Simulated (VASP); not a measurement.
# Rb (Immm) in VASP: single point with PBE

Aim: the single point of Rb with PBE.

Everything below comes from runs of VASP 6.6.1. Logs are shortened: lines on timing, memory, paths and dates and some standing lists are left out, and cuts for length are marked.

## 1. The cell of the first run

Symmetry: Immm, No. 71, orthorhombic system. Conventional cell: a = 5.472 Å, b = 5.671 Å, c = 5.869 Å, α = 90.00°, β = 90.00°, γ = 90.00°.

## 2. Single point, PBE (engineering shear strain xy +0.0000, strain +e along x and -e along y -0.0350)

Input file INCAR:

```
PREC = Accurate
ENCUT = 520
EDIFF = 1E-6
ISMEAR = 0
SIGMA = 0.15
LREAL = False
LASPH = True
NELM = 80
ALGO = Fast
ISIF = 2
LWAVE = False
LCHARG = False
GGA = PE
NBANDS = 10
```

Input file KPOINTS:

```
regular mesh
0
Gamma
  12 12 12
```

Input file POSCAR:

```
Rb
1.0
   -2.7360457258      2.9345153640      2.8352805449
    2.7360457258     -2.9345153640      2.8352805449
    2.7360457258      2.9345153640     -2.8352805449
Rb
1
Direct
    0.0000000000      0.0000000000      0.0000000000
```

Potentials or basis: VASP PAW PBE potentials, release 64 (Rb_sv).

Started as:

```console
> cat potpaw_PBE.64/Rb_sv/POTCAR > POTCAR
> mpirun -np 1 vasp_std > vasp.out
```

OUTCAR:

```text
PREC = Accurate
   ENCUT = 520
   EDIFF = 1E-6
   ISMEAR = 0
   LREAL = False
   LASPH = True
   NELM = 80
   ISIF = 2
   GGA = PE

 ion  position               nearest neighbor table
   1  0.000  0.000  0.000-

  LATTYP: Found a body centered orthorhombic cell.
 ALAT       =     5.4720914516
 B/A-ratio  =     1.0362694301
 C/A-ratio  =     1.0725388601

  Lattice vectors:

 A1 = (  -2.7360457258,  -2.9345153640,   2.8352805449)
 A2 = (   2.7360457258,  -2.9345153640,  -2.8352805449)
 A3 = (   2.7360457258,   2.9345153640,   2.8352805449)

Analysis of symmetry for initial positions (statically):
=====================================================================
 Subroutine PRICEL returns:
 Original cell was already a primitive cell.

 Routine SETGRP: Setting up the symmetry group for a
 body centered orthorhombic supercell.

 Subroutine GETGRP returns: Found  8 space group operations
 (whereof  8 operations were pure point group operations)
 out of a pool of  8 trial point group operations.

The static configuration has the point symmetry D_2h.

Analysis of symmetry for dynamics (positions and initial velocities):
=====================================================================
 Subroutine PRICEL returns:
 Original cell was already a primitive cell.

 Routine SETGRP: Setting up the symmetry group for a
 body centered orthorhombic supercell.

 Subroutine GETGRP returns: Found  8 space group operations
 (whereof  8 operations were pure point group operations)
 out of a pool of  8 trial point group operations.

The dynamic configuration has the point symmetry D_2h.

 Subroutine INISYM returns: Found  8 space group operations
 (whereof  8 operations are pure point group operations),
 and found     1 'primitive' translations

----------------------------------------------------------------------------------------

                                     Primitive cell

  volume of cell :      91.0575

  direct lattice vectors                    reciprocal lattice vectors
    -2.736045726  2.934515364  2.835280545     0.000000000  0.170385886  0.176349392
     2.736045726 -2.934515364  2.835280545     0.182745484  0.000000000  0.176349392
     2.736045726  2.934515364 -2.835280545     0.182745484  0.170385886  0.000000000

  length of vectors
     4.912854812  4.912854812  4.912854812     0.245215126  0.253958697  0.249854482

  position of ions in fractional coordinates (direct lattice)
     0.000000000  0.000000000  0.000000000

  ion indices of the primitive-cell ions
   primitive index   ion index
                 1           1

----------------------------------------------------------------------------------------

 KPOINTS: regular mesh

Automatic generation of k-mesh.
 Grid dimensions read from file:
 generate k-points for:   12   12   12

 Generating k-lattice:

  Cartesian coordinates                     Fractional coordinates (reciprocal lattice)
     0.000000000  0.014198824  0.014695783     0.083333333 -0.000000000  0.000000000
     0.015228790  0.000000000  0.014695783    -0.000000000  0.083333333  0.000000000
     0.015228790  0.014198824  0.000000000     0.000000000  0.000000000  0.083333333

  Length of vectors
     0.020434594  0.021163225  0.020821207

  Shift w.r.t. Gamma in fractional coordinates (k-lattice)
     0.000000000  0.000000000  0.000000000

 Subroutine IBZKPT returns following result:
 ===========================================

 Found    280 irreducible k-points:

 Following reciprocal coordinates:
            Coordinates               Weight
  0.000000  0.000000  0.000000      1.000000
  0.083333  0.000000  0.000000      4.000000
  0.166667  0.000000 -0.000000      4.000000
  0.250000  0.000000  0.000000      4.000000
  0.333333  0.000000 -0.000000      4.000000
  0.416667  0.000000  0.000000      4.000000
[... 16 lines left out ...]
  0.250000  0.166667  0.000000      8.000000
  0.333333  0.166667 -0.000000      8.000000
 [... further k-points ...]
   k-points           NKPTS =    280   k-points in BZ     NKDIM =    280   number of bands    NBANDS=     10
   number of dos      NEDOS =    301   number of ions     NIONS =      1
   total plane-waves  NPLWV =  64000
   dimension x,y,z NGX =    40 NGY =   40 NGZ =   40
   dimension x,y,z NGXF=    80 NGYF=   80 NGZF=   80
   ions per type =               1
   NGX,Y,Z   is equivalent  to a cutoff of  13.54, 13.54, 13.54 a.u.
   NGXF,Y,Z  is equivalent  to a cutoff of  27.07, 27.07, 27.07 a.u.
 SYSTEM =  unknown system
   PREC   = accura    normal or accurate (medium, high low for compatibility)
   ISTART =      0    job   : 0-new  1-cont  2-samecut
   ICHARG =      2    charge: 1-file 2-atom 10-const
   ISPIN  =      1    spin polarized calculation?
   LNONCOLLINEAR =      F non collinear calculations
   LSORBIT =      F    spin-orbit coupling
   LASPH  =      T    aspherical Exc in radial PAW
   ENCUT  =  520.0 eV  38.22 Ry    6.18 a.u.   9.13  9.13  9.13*2*pi/ulx,y,z
   NELM   =     80;   NELMIN=  2; NELMDL= -5     # of ELM steps
   EDIFF  = 0.1E-05   stopping-criterion for ELM
   LREAL  =      F    real-space projection
   EDIFFG = 0.1E-04   stopping-criterion for IOM
   NSW    =      0    number of steps for IOM
   IBRION =     -1    ionic relax: 0-MD 1-quasi-New 2-CG
   NFREE  =      0    steps in history (QN), initial steepest desc. (CG)
   ISIF   =      2    stress and relaxation
   ISYM   =      2    0-nonsym 1-usesym 2-fastsym
   POTIM  = 0.5000    time-step for ionic-motion
   TEBEG  =    0.0;   TEEND  =   0.0 temperature during run
   PSTRESS=    0.0 pullay stress
   NELECT =       9.0000    total number of electrons
   NUPDOWN=      -1.0000    fix difference up-down
   EMIN   =  10.00;   EMAX   =-10.00  energy-range for DOS
   EFERMI =   0.00;   METHOD = LEGACY
   ISMEAR =     0;   SIGMA  =   0.15  broadening in eV -4-tet -1-fermi 0-gaus
   EFERMI_NEDOS =   21; number of points for ismear=-14 and -15
   IALGO  =     68    algorithm
   IMIX   =      4    mixing-type and parameters
     AMIX     =   0.40;   BMIX     =  1.00
     AMIX_MAG =   1.60;   BMIX_MAG =  1.00
  volume/ion in A,a.u.               =      91.06       614.49
  Fermi-wavevector in a.u.,A,eV,Ry     =   0.756921  1.430373  7.795173  0.572929
  Thomas-Fermi vector in A             =   1.855150
   LORBIT       =      0    0 simple, 1 ext, 2 COOP (PROOUT), +10 PAW based schemes
   GGA     = PE    functional components
   LHFCALC =     F    Hartree Fock is set to
   AEXX    =    0.0000 exact exchange contribution
   IVDW    =     0    specifies the selected vdW correction
   LEPSILON=     F    determine dielectric tensor
   LRPA    =     F    only Hartree local field effects (RPA)
 non-spin polarized calculation
 RMM-DIIS sequential band-by-band and
 Gauss-broadening in eV      SIGMA  =   0.15
  energy-cutoff  :      520.00
  volume of cell :       91.06
 maximum number of plane-waves:      2469
 NGX is ok and might be reduce to    40

 number of electron       9.0000000 magnetization

 Free energy of the ion-electron system (eV)
  ---------------------------------------------------
  ext. energy  EPLUGINS =         0.00000000
  ---------------------------------------------------
  free energy    TOTEN  =        -0.94053282 eV

  energy without entropy =       -0.92957488  energy(sigma->0) =       -0.93505385

 E-fermi :   0.0076     XC(G=0):  -5.4647

 val. band max:       -0.0004944796   @ k =   0.5000   0.3333   0.0000
 cond. band min:       0.0103329031   @ k =   0.3333   0.1667  -0.0000
 fundamental gap:      0.0108273827
 Fermi energy:         0.0076077690

 k-point     1 :       0.0000    0.0000    0.0000
  band No.  band energies     occupation
      1     -28.8925      2.00000
      2     -12.9350      2.00000
      3     -12.9348      2.00000
      4     -12.9348      2.00000
      5      -1.9606      2.00000
      6       3.5190      0.00000
      7       3.7101      0.00000
      8       3.8720      0.00000
      9       4.4070      0.00000
     10       4.8317      0.00000

 k-point     2 :       0.0833    0.0000    0.0000
  band No.  band energies     occupation
      1     -28.8923      2.00000
      2     -12.9414      2.00000
      3     -12.9367      2.00000
      4     -12.9347      2.00000
      5      -1.8814      2.00000
      6       3.4076      0.00000
      7       3.6622      0.00000
      8       3.8932      0.00000
      9       4.2520      0.00000
     10       4.7731      0.00000

 k-point     3 :       0.1667    0.0000   -0.0000
  band No.  band energies     occupation
      1     -28.8915      2.00000
      2     -12.9593      2.00000
      3     -12.9420      2.00000
      4     -12.9344      2.00000
      5      -1.6486      2.00000
      6       2.9814      0.00000
      7       3.4467      0.00000
      8       4.0974      0.00000
      9       4.1734      0.00000
     10       4.6803      0.00000

 k-point     4 :       0.2500    0.0000    0.0000
  band No.  band energies     occupation
      1     -28.8905      2.00000
      2     -12.9833      2.00000
      3     -12.9493      2.00000
      4     -12.9339      2.00000
      5      -1.2768      2.00000
      6       2.3825      0.00000
      7       3.1911      0.00000
      8       4.2502      0.00000
      9       4.4630      0.00000
     10       4.6468      0.00000
[... 222 lines left out ...]
 k-point    22 :       0.1667    0.1667   -0.0000
  band No.  band energies     occupation
      1     -28.8899      2.00000
      2     -12.9912      2.00000
      3     -12.9529      2.00000
      4     -12.9405      2.00000
      5      -1.0281      2.00000
      6       2.3355      0.00000
      7       2.7387      0.00000
      8       4.1784      0.00000
      9       4.4414      0.00000
     10       5.0073      0.00000

 k-point    23 :       0.2500    0.1667    0.0000
  band No.  band energies     occupation
      1     -28.8891      2.00000
      2     -13.0074      2.00000
      3     -12.9622      2.00000
      4     -12.9413      2.00000
      5      -0.5475      2.00000
      6       1.8016      0.00000
      7       2.5345      0.00000
      8       4.1769      0.00000
      9       4.6119      0.00000
     10       5.1451      0.00000

 k-point    24 :       0.3333    0.1667   -0.0000
  band No.  band energies     occupation
      1     -28.8884      2.00000
      2     -13.0184      2.00000
      3     -12.9701      2.00000
      4     -12.9412      2.00000
      5       0.0103      0.97950
      6       1.2366      0.00000
      7       2.3961      0.00000
      8       4.0373      0.00000
      9       4.7720      0.00000
     10       5.2756      0.00000

 [... further k-points ...]

------------------------ aborting loop because EDIFF is reached ----------------------------------------

  FORCE on cell =-STRESS in cart. coord.  units (eV):
  Direction    XX          YY          ZZ          XY          YZ          ZX
  --------------------------------------------------------------------------------------
  -------------------------------------------------------------------------------------
  Total        0.0096986     -0.0026883     -0.0009126      0.0000000      0.0000000      0.0000000
  in kB        0.1706491     -0.0473016     -0.0160568      0.0000000      0.0000000      0.0000000
  external PRESSURE =       0.0357636 kB  Pullay stress =       0.0000000 kB

 VOLUME and BASIS-vectors are now :
 -----------------------------------------------------------------------------
  energy-cutoff  :      520.00
  volume of cell :       91.06
      direct lattice vectors                 reciprocal lattice vectors
    -2.736045726  2.934515364  2.835280545     0.000000000  0.170385886  0.176349392
     2.736045726 -2.934515364  2.835280545     0.182745484  0.000000000  0.176349392
     2.736045726  2.934515364 -2.835280545     0.182745484  0.170385886  0.000000000

 POSITION                                       TOTAL-FORCE (eV/Angst)
 -----------------------------------------------------------------------------------
      0.00000      0.00000      0.00000         0.000000      0.000000     -0.000000
 -----------------------------------------------------------------------------------
    total drift:                               -0.000000      0.000000     -0.000000

  FREE ENERGIE OF THE ION-ELECTRON SYSTEM (eV)
  ---------------------------------------------------
  free  energy   TOTEN  =        -0.9405328215 eV

  energy  without entropy=       -0.9295748802  energy(sigma->0) =       -0.93505385
```

It took 5.3 min on 1 thread of Intel Xeon Platinum 8488C (Sapphire Rapids), shared host; peak memory 0.41 GiB.

Results:

```
Free energy            : -0.9405 eV
Pressure               : 0.0 GPa
Band gap on the k mesh : zero (an odd number of electrons rules out a gap without spin polarisation)
```

Caveat: the cell differs from its parent crystal (engineering shear strain xy +0.0000, strain +e along x and -e along y -0.0350).
